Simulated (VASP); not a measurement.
Here is a VASP 6.6.1 calculation.

Contents of INCAR:

```
PREC = Accurate ; ENCUT = 600
EDIFF = 1E-6 ; ISMEAR = 0
SIGMA = 0.1 ; LREAL = False
LASPH = True ; NELM = 200
ALGO = Normal ; ISIF = 2
LWAVE = False ; LCHARG = False
ISPIN = 2 ; MAGMOM = 6.5 0
LORBIT = 11 ; LMAXMIX = 6
GGA = CA ; NBANDS = 27
GGA_COMPAT = False
```

KPOINTS

```
regular mesh
0
Gamma
  8 8 8
```

The input POSCAR:

```
DyZn
1.0
    3.5450070000      0.0000000000      0.0000000000
    0.0000000000      3.5450070000      0.0000000000
    0.0000000000      0.0000000000      3.5450070000
Dy Zn
1 1
Direct
    0.0000000000      0.0000000000      0.0000000000
    0.5000000000      0.5000000000      0.5000000000
```

Potentials or basis: VASP PAW PBE potentials, release 64 (Dy, Zn).

The run is started by

```bash
$ cat potpaw_PBE.64/Dy/POTCAR potpaw_PBE.64/Zn/POTCAR > POTCAR
$ mpirun -np 1 vasp_std > vasp.out
```

(1) Predict the net moment.

(2) Estimate the pressure.

(3) What does it give for the site moments?

## Answers

(1) 4.60 μB per cell.

(2) -3.5 GPa.

(3) Dy +4.54; Zn -0.02 μB.

Caveat: the magnetic or orbital state may not be the lowest; the cell stands under tension; the PAW data sets were made with another functional, which shifts forces and pressure a little.

Run time: the LDA single point behind this (2 atoms in its input) needed 2.6 min of wall time on one MPI rank of Intel Xeon 8481C. The host was shared, so the time is rough.
